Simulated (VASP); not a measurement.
BeTe:

```
CELL_PARAMETERS angstrom
0.00000 2.99806 2.99806
2.99806 0.00000 2.99806
2.99806 2.99806 0.00000
ATOMIC_POSITIONS crystal
Be 0.00000 0.00000 0.00000
Te 0.25000 0.25000 0.25000
```

This cell differs from its parent crystal: strain +6.0%.

Base run:

| Item | Value |
| --- | --- |
| Program | VASP 6.6.1 |
| Functional | r2SCAN |
| Potentials or basis | VASP PAW PBE potentials, release 64 (Be, Te) |
| Cutoff | 520 eV |
| k mesh | 8 × 8 × 8 |
| Occupations | gaussian, width 0.01 eV |
| Spin | no spin polarisation |

Its results: band gap on the k mesh 2.73 eV (least direct gap 3.14 eV); pressure -7.3 GPa.

Question: The run is repeated on the same cell with these changes: functional from r2SCAN to HSE06; k mesh from 8 × 8 × 8 to 6 × 6 × 6. What comes out?

Answer: Band gap on the k mesh 3.05 eV (least direct gap 3.29 eV); pressure -8.0 GPa.

Several settings changed at once.

Caveats: the cell stands under tension; the PAW data sets were made with another functional, which shifts forces and pressure a little; spin-orbit coupling is left out, which moves the levels of the heavy elements.

A k mesh can miss the band edges.

Wall time of the runs with 2 atoms in the input: r2SCAN single point, 85 s; HSE06 single point, 17 min. They ran on one MPI rank of Intel Xeon Platinum 8259CL (Skylake/Cascade Lake). Launch command: `mpirun -np 1 vasp_std > vasp.out`. Each time covers all that its run computed. The hosts were shared with other jobs.
